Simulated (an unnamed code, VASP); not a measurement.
# CuO: VASP beside the unnamed code

The input INCAR:

```
  ALGO = Normal
  EDIFF = 1E-6
  ENCUT = 820
  GGA = PE
  GGA_COMPAT = False
  ISIF = 2
  ISMEAR = -1
  LASPH = True
  LCHARG = True
  LDAU = True
  LDAUJ = 0 0
  LDAUL = 2 -1
  LDAUPRINT = 1
  LDAUTYPE = 2
  LDAUU = 6 0
  LELF = True
  LMAXMIX = 4
  LREAL = False
  LVHAR = True
  LWAVE = False
  NBANDS = 33
  NELM = 200
  PREC = Accurate
  SIGMA = 0.05
```

KPOINTS

```
k-points
0
Gamma
  9 9 5
```

POSCAR

```
CuO
1.0
    1.9909680000     -2.1535500000      0.0000000000
    1.9909680000      2.1535500000      0.0000000000
    0.0000000000      0.0000000000      5.1559280000
Cu O
2 2
Direct
    0.5000000000      0.0000000000      0.0000000000
    0.0000000000      0.5000000000      0.5000000000
    0.5000000000      0.5000000000      0.2500000000
    0.5000000000      0.5000000000      0.7500000000
```

The input input.yaml:

```yaml
crystal:
  lattice:
    - [1.990968, -2.15355, 0.0]
    - [1.990968, 2.15355, 0.0]
    - [0.0, 0.0, 5.155928]
  atoms:
    - { symbol: Cu, position: [0.5, 0.0, 0.0] }
    - { symbol: Cu, position: [0.0, 0.5, 0.5] }
    - { symbol: O, position: [0.5, 0.5, 0.25] }
    - { symbol: O, position: [0.5, 0.5, 0.75] }
hamiltonian:
  xc: pbe
  pseudopotentials: { kind: paw }
  hubbard: { sites: [{ species: Cu, l: d, u_eff: 6.0 }] }
kpoints:
  mp_grid: { grid: [9, 9, 5] }
scf:
  occupations: { method: fermi_dirac, width: 0.05 }
  n_extra_bands: 10
output:
  forces: true
  stress: true
  eigenvalues: true
  dos: { projected: true, de: 0.05, nscf_kmesh: { grid: [14, 14, 8] } }
```

Alike in both runs: functional PBE; k mesh 9 × 9 × 5; occupations fermi-dirac, width 0.05 eV; no spin polarisation; Hubbard terms Cu d U = 6.0 eV.

```csv
,VASP,unnamed code
version,VASP 6.6.1,unnamed code
potentials or method,"VASP PAW PBE potentials, release 64 (Cu_sv_GW, O)",unnamed-code PAW
plane-wave cutoff (eV),820,420
valence electrons in the cell,50,50
task,single point,projected density of states
```

The unnamed code gave:

```
gap on the k mesh at the Fermi level (eV)                     : none
pressure (GPa)                                                : 4.7
traceless stress, the component that is largest in VASP (GPa) : -0.39
```

Problem. What did VASP give for the same quantities?

Solution. gap on the k mesh at the Fermi level (eV): none; pressure (GPa): 0.8; traceless stress, the component that is largest in VASP (GPa): -0.28.

The programs project onto different local orbitals, so the same U acts differently, and such runs can settle in different states. A gap of «none» marks a metal or a gap that the smearing closes.

How long it took:

- unnamed code: 14 s of wall time on 2 threads of an Arm Neoverse V1, started by `dft run input.yaml --threads 2 --pin off --max-ram 5632MiB --backend cpu --events-out ev --progress --plain --runs-dir out`.

Each run was timed once on a host shared with other jobs, which can slow it. A run may also have computed things that aren't shown. The unnamed code was a development build.
